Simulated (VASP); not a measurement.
# SiB2 (Pmmn) in VASP: notebook, part 2 of 2

VASP 6.6.1. The steps go on from the part before.

### 3 Single point, PBE

This run uses another cell than the first one, of 8.80 Å³/atom.

Contents of INCAR:

```
SYSTEM = SiB2
  PREC = Accurate
  ENCUT = 520
  EDIFF = 1E-7
  ISMEAR = 0
  SIGMA = 0.2
  LREAL = .FALSE.
  LASPH = .TRUE.
  NELM = 100
  ALGO = Normal
  ISIF = 2
  LWAVE = .FALSE.
  LCHARG = .FALSE.
  GGA = PE
  NBANDS = 19
```

Contents of KPOINTS:

```
Automatic mesh
0
G
  5 4 4
  0 0 0
```

Contents of POSCAR:

```
SiB2
1.0
    2.9584300259      0.0000000000      0.0000000000
    0.0000000000      4.7767514804      0.0000000000
    0.0000000000      0.0000000000      3.7374678344
Si B
2 4
Direct
    0.5000000000      0.5000000000      0.1302877244
    0.0000000000      0.0000000000      0.8697122756
    0.5000000000      0.6972824294      0.6141340792
    0.5000000000      0.3027175706      0.6141340792
    0.0000000000      0.1972824294      0.3858659208
    0.0000000000      0.8027175706      0.3858659208
```

Potentials or basis: VASP PAW PBE potentials, release 64 (Si, B).

Launch:

```console
> cat potpaw_PBE.64/Si/POTCAR potpaw_PBE.64/B/POTCAR > POTCAR
> mpirun -np 1 vasp_std > vasp.out
```

OUTCAR:

```text
SYSTEM = SiB2
   PREC = Accurate
   ENCUT = 520
   EDIFF = 1E-7
   ISMEAR = 0
   LREAL = .FALSE.
   LASPH = .TRUE.
   NELM = 100
   ISIF = 2
   GGA = PE

 ion  position               nearest neighbor table
   1  0.500  0.500  0.130-   3 2.04   4 2.04   3 2.15   4 2.15   5 2.28   6 2.28   5 2.28   6 2.28
                             2 2.97   2 2.97   2 2.97   2 2.97
   2  0.000  0.000  0.870-   5 2.04   6 2.04   5 2.15   6 2.15   3 2.28   4 2.28   3 2.28   4 2.28
                             1 2.97   1 2.97   1 2.97   1 2.97
   3  0.500  0.697  0.614-   6 1.78   6 1.78   4 1.88   1 2.04   1 2.15   2 2.28   2 2.28
   4  0.500  0.303  0.614-   5 1.78   5 1.78   3 1.88   1 2.04   1 2.15   2 2.28   2 2.28
   5  0.000  0.197  0.386-   4 1.78   4 1.78   6 1.88   2 2.04   2 2.15   1 2.28   1 2.28
   6  0.000  0.803  0.386-   3 1.78   3 1.78   5 1.88   2 2.04   2 2.15   1 2.28   1 2.28

  LATTYP: Found a simple orthorhombic cell.
 ALAT       =     2.9584300259
 B/A-ratio  =     1.2633281172
 C/A-ratio  =     1.6146237831

  Lattice vectors:

 A1 = (  -2.9584300259,   0.0000000000,   0.0000000000)
 A2 = (   0.0000000000,   0.0000000000,   3.7374678344)
 A3 = (   0.0000000000,   4.7767514804,   0.0000000000)

Analysis of symmetry for initial positions (statically):
=====================================================================
 Subroutine PRICEL returns:
 Original cell was already a primitive cell.

 Routine SETGRP: Setting up the symmetry group for a
 simple orthorhombic supercell.

 Subroutine GETGRP returns: Found  8 space group operations
 (whereof  4 operations were pure point group operations)
 out of a pool of  8 trial point group operations.

The static configuration has the point symmetry C_2v.
 The point group associated with its full space group is D_2h.

Analysis of symmetry for dynamics (positions and initial velocities):
=====================================================================
 Subroutine PRICEL returns:
 Original cell was already a primitive cell.

 Routine SETGRP: Setting up the symmetry group for a
 simple orthorhombic supercell.

 Subroutine GETGRP returns: Found  8 space group operations
 (whereof  4 operations were pure point group operations)
 out of a pool of  8 trial point group operations.

The dynamic configuration has the point symmetry C_2v.
 The point group associated with its full space group is D_2h.

 Subroutine INISYM returns: Found  8 space group operations
 (whereof  4 operations are pure point group operations),
 and found     1 'primitive' translations

----------------------------------------------------------------------------------------

                                     Primitive cell

  volume of cell :      52.8167

  direct lattice vectors                    reciprocal lattice vectors
     2.958430026  0.000000000  0.000000000     0.338017121  0.000000000  0.000000000
     0.000000000  4.776751480  0.000000000     0.000000000  0.209347295  0.000000000
     0.000000000  0.000000000  3.737467834     0.000000000  0.000000000  0.267560831

  length of vectors
     2.958430026  4.776751480  3.737467834     0.338017121  0.209347295  0.267560831

  position of ions in fractional coordinates (direct lattice)
     0.500000000  0.500000000  0.130287724
     0.000000000  0.000000000  0.869712276
     0.500000000  0.697282429  0.614134079
     0.500000000  0.302717571  0.614134079
     0.000000000  0.197282429  0.385865921
[... 44 lines left out ...]
  0.400000  0.250000  0.000000      4.000000
[... 16 lines left out ...]
  0.200000  0.250000  0.500000      4.000000
  0.400000  0.250000  0.500000      4.000000
 [... further k-points ...]
   k-points           NKPTS =     27   k-points in BZ     NKDIM =     27   number of bands    NBANDS=     19
   number of dos      NEDOS =    301   number of ions     NIONS =      6
   total plane-waves  NPLWV =  24192
   dimension x,y,z NGX =    24 NGY =   36 NGZ =   28
   dimension x,y,z NGXF=    48 NGYF=   72 NGZF=   56
   ions per type =               2   4
   NGX,Y,Z   is equivalent  to a cutoff of  13.49, 12.53, 12.45 a.u.
   NGXF,Y,Z  is equivalent  to a cutoff of  26.97, 25.06, 24.91 a.u.
 SYSTEM =  SiB2
   PREC   = accura    normal or accurate (medium, high low for compatibility)
   ISTART =      0    job   : 0-new  1-cont  2-samecut
   ICHARG =      2    charge: 1-file 2-atom 10-const
   ISPIN  =      1    spin polarized calculation?
   LNONCOLLINEAR =      F non collinear calculations
   LSORBIT =      F    spin-orbit coupling
   LASPH  =      T    aspherical Exc in radial PAW
   ENCUT  =  520.0 eV  38.22 Ry    6.18 a.u.   5.50  8.88  6.95*2*pi/ulx,y,z
   NELM   =    100;   NELMIN=  2; NELMDL= -5     # of ELM steps
   EDIFF  = 0.1E-06   stopping-criterion for ELM
   LREAL  =      F    real-space projection
   EDIFFG = 0.1E-05   stopping-criterion for IOM
   NSW    =      0    number of steps for IOM
   IBRION =     -1    ionic relax: 0-MD 1-quasi-New 2-CG
   NFREE  =      0    steps in history (QN), initial steepest desc. (CG)
   ISIF   =      2    stress and relaxation
   ISYM   =      2    0-nonsym 1-usesym 2-fastsym
   POTIM  = 0.5000    time-step for ionic-motion
   TEBEG  =    0.0;   TEEND  =   0.0 temperature during run
   PSTRESS=    0.0 pullay stress
   NELECT =      20.0000    total number of electrons
   NUPDOWN=      -1.0000    fix difference up-down
   EMIN   =  10.00;   EMAX   =-10.00  energy-range for DOS
   EFERMI =   0.00;   METHOD = LEGACY
   ISMEAR =     0;   SIGMA  =   0.20  broadening in eV -4-tet -1-fermi 0-gaus
   EFERMI_NEDOS =   21; number of points for ismear=-14 and -15
   IALGO  =     38    algorithm
   IMIX   =      4    mixing-type and parameters
     AMIX     =   0.40;   BMIX     =  1.00
     AMIX_MAG =   1.60;   BMIX_MAG =  1.00
  volume/ion in A,a.u.               =       8.80        59.40
  Fermi-wavevector in a.u.,A,eV,Ry     =   1.184389  2.238171 19.085943  1.402777
  Thomas-Fermi vector in A             =   2.320604
   LORBIT       =      0    0 simple, 1 ext, 2 COOP (PROOUT), +10 PAW based schemes
   GGA     = PE    functional components
   LHFCALC =     F    Hartree Fock is set to
   AEXX    =    0.0000 exact exchange contribution
   IVDW    =     0    specifies the selected vdW correction
   LEPSILON=     F    determine dielectric tensor
   LRPA    =     F    only Hartree local field effects (RPA)
 non-spin polarized calculation
 Gauss-broadening in eV      SIGMA  =   0.20
  energy-cutoff  :      520.00
  volume of cell :       52.82
 maximum number of plane-waves:      1444
 NGX is ok and might be reduce to    24
   NGX = 11   NGY = 17   NGZ = 13

 number of electron      20.0000000 magnetization

 Free energy of the ion-electron system (eV)
  ---------------------------------------------------
  ext. energy  EPLUGINS =         0.00000000
  ---------------------------------------------------
  free energy    TOTEN  =       -34.81443504 eV

  energy without entropy =      -34.78792080  energy(sigma->0) =      -34.80117792

 E-fermi :   9.6676     XC(G=0): -11.8411

 val. band max:        9.6361142112   @ k =   0.4000   0.2500   0.5000
 cond. band min:       9.8010991971   @ k =   0.4000   0.2500   0.0000
 fundamental gap:      0.1649849859
 Fermi energy:         9.6675677169

 k-point     1 :       0.0000    0.0000    0.0000
  band No.  band energies     occupation
      1      -6.6755      2.00000
      2      -1.4582      2.00000
      3      -0.9707      2.00000
      4       2.4375      2.00000
      5       2.5066      2.00000
      6       5.5878      2.00000
[... 505 lines left out ...]
      6       2.8585      2.00000
[... 11 lines left out ...]
     18      18.8800      0.00000
     19      19.5750      0.00000

 [... further k-points ...]

------------------------ aborting loop because EDIFF is reached ----------------------------------------

  FORCE on cell =-STRESS in cart. coord.  units (eV):
  Direction    XX          YY          ZZ          XY          YZ          ZX
  --------------------------------------------------------------------------------------
  -------------------------------------------------------------------------------------
  Total        0.0013413     -0.0122668     -0.0977402      0.0000000      0.0000000      0.0000000
  in kB        0.0406877     -0.3721105     -2.9649171      0.0000000      0.0000000      0.0000000
  external PRESSURE =      -1.0987799 kB  Pullay stress =       0.0000000 kB

 VOLUME and BASIS-vectors are now :
 -----------------------------------------------------------------------------
  energy-cutoff  :      520.00
  volume of cell :       52.82
      direct lattice vectors                 reciprocal lattice vectors
     2.958430026  0.000000000  0.000000000     0.338017121  0.000000000  0.000000000
     0.000000000  4.776751480  0.000000000     0.000000000  0.209347295  0.000000000
     0.000000000  0.000000000  3.737467834     0.000000000  0.000000000  0.267560831

 POSITION                                       TOTAL-FORCE (eV/Angst)
 -----------------------------------------------------------------------------------
      1.47922      2.38838      0.48695         0.000000      0.000000     -0.001458
      0.00000      0.00000      3.25052         0.000000      0.000000      0.001458
      1.47922      3.33074      2.29531         0.000000     -0.002685      0.009713
      1.47922      1.44601      2.29531         0.000000      0.002685      0.009713
      0.00000      0.94237      1.44216         0.000000     -0.002685     -0.009713
      0.00000      3.83438      1.44216        -0.000000      0.002685     -0.009713
 -----------------------------------------------------------------------------------
    total drift:                                0.000000     -0.000000      0.000000

  FREE ENERGIE OF THE ION-ELECTRON SYSTEM (eV)
  ---------------------------------------------------
  free  energy   TOTEN  =       -34.8144350440 eV

  energy  without entropy=      -34.7879208023  energy(sigma->0) =      -34.80117792
```

It took 21 s on 1 thread of Oxide Virtual Turin-like, shared host; peak memory 0.13 GiB.

What came out:

```yaml
Free_energy: -34.8144 eV
Pressure: -0.1 GPa
Largest_force: 0.010 eV/Å
Band_gap_on_the_k_mesh: zero (bands 10 and 11 overlap by 3.49 eV)
```

Forces in eV/Å, atoms in the order of the input:
```
Si   0.000  0.000 -0.001
Si   0.000  0.000  0.001
B    0.000 -0.003  0.010
B    0.000  0.003  0.010
B    0.000 -0.003 -0.010
B    0.000  0.003 -0.010
```

Caveat: the k points lie up to 0.42 Å⁻¹ apart, too coarse for converged energies and pressures of a metal.

### 4 Relaxation of cell and atoms, PBE

Contents of INCAR:

```
SYSTEM = SiB2
PREC = Accurate ; ENCUT = 600
EDIFF = 1E-6 ; ISMEAR = 0
SIGMA = 0.2 ; LREAL = .False.
LASPH = .True. ; NELM = 80
ALGO = Fast ; ISIF = 3
LWAVE = .False. ; LCHARG = .False.
GGA = PE ; IBRION = 2
NSW = 36 ; EDIFFG = -0.08
```

Contents of KPOINTS:

```
regular mesh
0
Gamma
  5 4 4
  0 0 0
```

Contents of POSCAR:

```
SiB2
1.0
    2.9300000000      0.0000000000      0.0000000000
    0.0000000000      4.7800000000      0.0000000000
    0.0000000000      0.0000000000      4.1600000000
Si B
2 4
Direct
    0.5000000000      0.5000000000      0.1535000000
    0.0000000000      0.0000000000      0.8465000000
    0.5000000000      0.6920000000      0.6320000000
    0.5000000000      0.3080000000      0.6320000000
    0.0000000000      0.1920000000      0.3680000000
    0.0000000000      0.8080000000      0.3680000000
```

Potentials or basis: VASP PAW PBE potentials, release 64 (Si, B).

Launch:

```console
> cat potpaw_PBE.64/Si/POTCAR potpaw_PBE.64/B/POTCAR > POTCAR
> mpirun -np 1 vasp_std > vasp.out
```

OUTCAR:

```text
SYSTEM = SiB2
   PREC = Accurate
   ENCUT = 600
   EDIFF = 1E-6
   ISMEAR = 0
   LREAL = .False.
   LASPH = .True.
   NELM = 80
   ISIF = 3
   GGA = PE
   IBRION = 2
   NSW = 36
   EDIFFG = -0.08

 ion  position               nearest neighbor table
   1  0.500  0.500  0.154-   3 2.19   4 2.19   5 2.26   6 2.26   5 2.26   6 2.26   3 2.36   4 2.36
                             2 3.08   2 3.08   2 3.08   2 3.08
   2  0.000  0.000  0.846-   5 2.19   6 2.19   3 2.26   4 2.26   3 2.26   4 2.26   5 2.36   6 2.36
                             1 3.08   1 3.08   1 3.08   1 3.08
   3  0.500  0.692  0.632-   4 1.84   6 1.91   6 1.91   1 2.19   2 2.26   2 2.26   1 2.36
   4  0.500  0.308  0.632-   3 1.84   5 1.91   5 1.91   1 2.19   2 2.26   2 2.26   1 2.36
   5  0.000  0.192  0.368-   6 1.84   4 1.91   4 1.91   2 2.19   1 2.26   1 2.26   2 2.36
   6  0.000  0.808  0.368-   5 1.84   3 1.91   3 1.91   2 2.19   1 2.26   1 2.26   2 2.36

  LATTYP: Found a simple orthorhombic cell.
 ALAT       =     2.9300000000
 B/A-ratio  =     1.4197952218
 C/A-ratio  =     1.6313993174

  Lattice vectors:

 A1 = (  -2.9300000000,   0.0000000000,   0.0000000000)
 A2 = (   0.0000000000,   0.0000000000,   4.1600000000)
 A3 = (   0.0000000000,   4.7800000000,   0.0000000000)

Analysis of symmetry for initial positions (statically):
=====================================================================
 Subroutine PRICEL returns:
 Original cell was already a primitive cell.

 Routine SETGRP: Setting up the symmetry group for a
 simple orthorhombic supercell.

 Subroutine GETGRP returns: Found  8 space group operations
[... 236 lines left out ...]
      8       7.5532      2.00000
      9       7.7210      2.00000
     10       8.5802      2.00000
     11      10.4200      0.00386
     12      12.8544      0.00000
     13      15.1409      0.00000
     14      16.0536      0.00000
[... 464 lines left out ...]
  FREE ENERGIE OF THE ION-ELECTRON SYSTEM (eV)
  ---------------------------------------------------
  free  energy   TOTEN  =       -34.6493141534 eV

  energy  without entropy=      -34.6299521048  energy(sigma->0) =      -34.63963313

[... ionic steps 4 to 9 ...]

--------------------------------------- Ionic step       10  -------------------------------------------

 number of electron      20.0000000 magnetization

------------------------ aborting loop because EDIFF is reached ----------------------------------------
[... 75 lines left out ...]
--------------------------------------- Ionic step       12  -------------------------------------------

 number of electron      20.0000000 magnetization

 Free energy of the ion-electron system (eV)
  ---------------------------------------------------
  ext. energy  EPLUGINS =         0.00000000
  ---------------------------------------------------
  free energy    TOTEN  =       -34.81832431 eV

  energy without entropy =      -34.79264911  energy(sigma->0) =      -34.80548671

 E-fermi :   9.6951     XC(G=0): -11.8471

 val. band max:        9.6048973872   @ k =   0.0000   0.0000   0.5000
 cond. band min:       9.7045842423   @ k =   0.4000   0.2500   0.5000
 fundamental gap:      0.0996868551
 Fermi energy:         9.6951459460

 k-point     1 :       0.0000    0.0000    0.0000
  band No.  band energies     occupation
      1      -6.6754      2.00000
      2      -1.4477      2.00000
      3      -0.9644      2.00000
      4       2.4724      2.00000
      5       2.4729      2.00000
      6       5.6281      2.00000
      7       6.9844      2.00000
      8       7.6238      2.00000
      9       7.7939      2.00000
     10       9.0514      1.99999
     11       9.0691      1.99999
     12      11.7590      0.00000
     13      14.0671      0.00000
     14      14.8022      0.00000
[... 424 lines left out ...]
  FREE ENERGIE OF THE ION-ELECTRON SYSTEM (eV)
  ---------------------------------------------------
  free  energy   TOTEN  =       -34.8183243122 eV

  energy  without entropy=      -34.7926491114  energy(sigma->0) =      -34.80548671

 reached required accuracy - stopping structural energy minimisation
```

Wall time 2.8 min (1 thread of Oxide Virtual Turin-like, shared host); peak memory 0.16 GiB.

What came out:

| Property | Result |
| --- | --- |
| Free energy | -34.8183 eV |
| Relaxed volume | 8.79 Å³/atom |
| Relaxed cell | a = 2.955 Å, b = 4.772 Å, c = 3.740 Å, α = 90.00°, β = 90.00°, γ = 90.00° |
| Space group after relaxing (to 0.1 Å) | Pmmn (No. 59) |
| Energy gained by relaxing | 91.7 meV/atom |
| Ionic steps | 12 |
| Pressure after relaxing | 0.0 GPa |
| Largest force after relaxing | 0.066 eV/Å |
| Band gap on the k mesh | zero (bands 10 and 11 overlap by 3.40 eV) |

Forces in eV/Å, atoms in the order of the input:
```
Si   0.000  0.000 -0.066
Si   0.000  0.000  0.066
B    0.000 -0.028 -0.035
B    0.000  0.028 -0.035
B    0.000 -0.028  0.035
B    0.000  0.028  0.035
```

The path:
```csv
step,energy change (eV),largest force (eV/Å),pressure (GPa),volume (Å³)
1,0.0000,0.7771,-14.49,58.26
2,-0.3290,1.0450,8.78,51.14
3,-0.3813,0.3813,0.94,52.91
4,-0.4579,0.5612,1.30,52.66
5,-0.4663,0.6522,1.67,52.56
6,-0.5138,0.2117,-1.86,53.17
7,-0.5174,0.3095,-3.07,53.41
8,-0.5383,0.2347,-0.89,52.84
9,-0.5384,0.2318,-0.82,52.82
10,-0.5481,0.1202,0.86,52.51
11,-0.5481,0.1253,0.89,52.50
12,-0.5503,0.0659,0.03,52.74
```

Final structure:
```yaml
crystal:
  lattice:
    - [2.95468, 0.00000, 0.00000]
    - [0.00000, 4.77157, 0.00000]
    - [0.00000, 0.00000, 3.74049]
  atoms:
    - { symbol: Si, position: [0.50000, 0.50000, 0.13353] }
    - { symbol: Si, position: [0.00000, 0.00000, 0.86647] }
    - { symbol: B, position: [0.50000, 0.69764, 0.61626] }
    - { symbol: B, position: [0.50000, 0.30236, 0.61626] }
    - { symbol: B, position: [0.00000, 0.19764, 0.38374] }
    - { symbol: B, position: [0.00000, 0.80236, 0.38374] }
```

Caveat: the k points lie up to 0.43 Å⁻¹ apart in the final cell, too coarse for converged energies and pressures of a metal; the relaxation stopped at a loose force limit of 0.08 eV/Å, so its end isn't a converged minimum.

The gap in the log of VASP goes by the Fermi energy; the results here count the filled bands.